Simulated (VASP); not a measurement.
A run of VASP 6.6.1 is set up as follows.

File INCAR:

```
SYSTEM = CuAu3
PREC = Accurate
ENCUT = 600
EDIFF = 1E-6
ISMEAR = -1
SIGMA = 0.05
LREAL = .False.
LASPH = .True.
NELM = 120
ALGO = Normal
ISIF = 2
LWAVE = .False.
LCHARG = .False.
GGA = PS
NBANDS = 30
GGA_COMPAT = .False.
```

KPOINTS

```
Automatic mesh
0
Gamma
  11 11 11
  0 0 0
```

POSCAR

```
CuAu3
1.0
    4.7284461193      0.0000000000      0.0000000000
    0.0000000000      4.7284461193      0.0000000000
    0.0000000000      0.0000000000      4.7284461193
Cu Au
1 3
Direct
    0.0000000000      0.0000000000      0.0000000000
    0.5000000000      0.0000000000      0.0000000000
    0.0000000000      0.0000000000      0.5000000000
    0.0000000000      0.5000000000      0.0000000000
```

Potentials or basis: VASP PAW PBE potentials, release 64 (Cu, Au).

Run with:

```sh
$ cat potpaw_PBE.64/Cu/POTCAR potpaw_PBE.64/Au/POTCAR > POTCAR
$ mpirun -np 1 vasp_std > vasp.out
```

Question: Predict the pressure.

Answer: 0.1 GPa.

Question: Predict the band gap on the k mesh.

Answer: Zero (bands 22 and 23 overlap by 2.19 eV).

Caveat: the PAW data sets were made with another functional, which shifts forces and pressure a little; spin-orbit coupling is left out, which moves the levels of the heavy elements.

Time and hardware: the PBEsol single point behind this (4 atoms in its input) took 5.6 min on one MPI rank of virtual AMD Turin. The host was shared with other jobs, which can slow a run.
